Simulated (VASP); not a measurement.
A run of VASP 6.6.1:

INCAR

```
PREC = Accurate
ENCUT = 600
EDIFF = 1E-7
ISMEAR = -1
SIGMA = 0.05
LREAL = False
LASPH = True
NELM = 120
ALGO = Normal
ISIF = 3
LWAVE = False
LCHARG = False
GGA = B5
ALDAX = 1.0
AGGAX = 1.0
AGGAC = 1.0
ALDAC = 0.0
IBRION = 2
NSW = 60
EDIFFG = -0.01
GGA_COMPAT = False
NELMIN = 4
```

KPOINTS

```
Automatic mesh
0
Gamma
  8 8 8
```

The input POSCAR:

```
CaF2
1.0
    0.0000000000      2.7310000000      2.7310000000
    2.7310000000      0.0000000000      2.7310000000
    2.7310000000      2.7310000000      0.0000000000
Ca F
1 2
Direct
    0.0000000000      0.0000000000      0.0000000000
    0.7500000000      0.7500000000      0.7500000000
    0.2500000000      0.2500000000      0.2500000000
```

Potentials or basis: VASP PAW PBE potentials, release 64 (Ca_sv, F).

Launch:

```console
$ cat potpaw_PBE.64/Ca_sv/POTCAR potpaw_PBE.64/F/POTCAR > POTCAR
$ mpirun -np 1 vasp_std > vasp.out
```

Hardware: 1 thread of Intel Xeon 8259CL, on a shared host.

Task: Estimate the wall time of this run.

Result: Run time: 100 s on 1 thread of Intel Xeon 8259CL (shared host), peak memory 0.2 GiB. Counts: scf iterations 31, k points 29, ion steps 3.
